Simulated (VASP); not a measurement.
## SnBi2O5: single point with PBE

Crystal: SnBi2O5.

```xyz
8
Lattice="4.0866 0.0000 0.0000 0.0000 4.0866 0.0000 0.0000 0.0000 6.9574" Properties=species:S:1:pos:R:3 pbc="T T T"
Sn    0.0000    0.0000    3.4787
Bi    0.0000    0.0000    0.0000
Bi    2.0433    2.0433    3.4787
O     0.0000    2.0433    2.1814
O     2.0433    0.0000    4.7760
O     2.0433    0.0000    2.1814
O     0.0000    2.0433    4.7760
O     2.0433    2.0433    0.0000
```

The cell was generated, and may not be a known phase.

```yaml
Program: VASP 6.6.1
Task: single point
Functional: PBE
Potentials_or_basis: VASP PAW PBE potentials, release 64 (Sn_d, Bi_d, O)
Cutoff: 600 eV
k_mesh: 3 × 3 × 2
Occupations: gaussian, width 0.15 eV
Spin: no spin polarisation
```

```json
{
  "Pressure": "0.2 GPa",
  "Largest force": "0.007 eV/Å",
  "Band gap on the k mesh": "zero (bands 37 and 38 overlap by 0.37 eV)"
}
```

Forces in eV/Å, atoms in the order of the input:
```
Sn   0.000  0.000  0.000
Bi   0.000  0.000  0.000
Bi   0.000  0.000  0.000
O    0.000  0.000 -0.007
O    0.000  0.000  0.007
O    0.000  0.000 -0.007
O    0.000  0.000  0.007
O    0.000  0.000  0.000
```

Stress tensor (GPa, compression positive):
```
 0.47  0.00  0.00
 0.00  0.47  0.00
 0.00  0.00 -0.24
```

Levels at points of the mesh, in eV from the Fermi level:
```tsv
k point	band 34	band 35	band 36	band 37	band 38	band 39	band 40	band 41
(0.00, 0.00, 0.00)	-1.52	-1.52	-1.42	-0.84	-0.44	0.23	2.81	2.81
(0.00, 0.00, 0.50)	-1.62	-1.52	-1.31	-1.31	0.03	2.64	2.77	3.26
```

Wall time 64 s on 1 thread of Intel Xeon 8481C, with other jobs on the host, peak memory 0.27 GiB.

Caveat: the k points lie up to 0.51 Å⁻¹ apart; spin-orbit coupling is left out, which moves the levels of the heavy elements.
